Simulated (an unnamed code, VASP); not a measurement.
## HCl: VASP beside the unnamed code

File INCAR:

```
SYSTEM = HCl
PREC = Accurate ; ENCUT = 520
EDIFF = 1E-7 ; ISMEAR = 0
SIGMA = 0.15 ; LREAL = .FALSE.
LASPH = .TRUE. ; NELM = 60
ALGO = Normal ; ISIF = 2
LWAVE = .FALSE. ; LCHARG = .TRUE.
LELF = .TRUE. ; LVHAR = .TRUE.
NBANDS = 11
```

File KPOINTS:

```
regular mesh
0
G
  16 16 16
  0 0 0
```

POSCAR

```
HCl
1.0
    0.0000000000      2.8059375000      2.8059375000
    2.8059375000      0.0000000000      2.8059375000
    2.8059375000      2.8059375000      0.0000000000
H Cl
1 1
Direct
    0.0000000000      0.0000000000      0.0000000000
    0.5000000000      0.5000000000      0.5000000000
```

Input for the unnamed code:

```yaml
crystal:
  lattice:
    - [0.0, 2.8059375, 2.8059375]
    - [2.8059375, 0.0, 2.8059375]
    - [2.8059375, 2.8059375, 0.0]
  atoms:
    - { symbol: H, position: [0.0, 0.0, 0.0] }
    - { symbol: Cl, position: [0.5, 0.5, 0.5] }
basis:
  ecutwfc: 420
kpoints:
  mp_grid: { grid: [16, 16, 16] }
hamiltonian:
  xc: lda
scf:
  occupations: { method: gaussian, width: 0.15 }
output:
  forces: true
  stress: true
  eigenvalues: true
```

Change from the starting cell: strain +0.025 along x and y, +0.025 along z, atoms carried along.

Alike in both runs: task single point; functional LDA; k mesh 16 × 16 × 16; occupations gaussian, width 0.15 eV; no spin polarisation.

|  | VASP | unnamed code |
| --- | --- | --- |
| version | VASP 6.6.1 | unnamed code |
| potentials or method | VASP PAW LDA potentials, release 64 (H, Cl) | scalar-relativistic, plane waves, PAW |
| plane-wave cutoff (eV) | 520 | 420 |
| valence electrons in the cell | 8 | 8 |

The unnamed code gave:

- gap on the k mesh at the Fermi level (eV): none
- pressure (GPa): -10.6

Problem. Estimate VASP's values.

Solution. gap on the k mesh at the Fermi level (eV): none; pressure (GPa): -10.7.

LDA's correlation is that of Perdew and Zunger in VASP and of Perdew and Wang (1992) in the unnamed code. A gap of «none» marks a metal or a gap that the smearing closes.
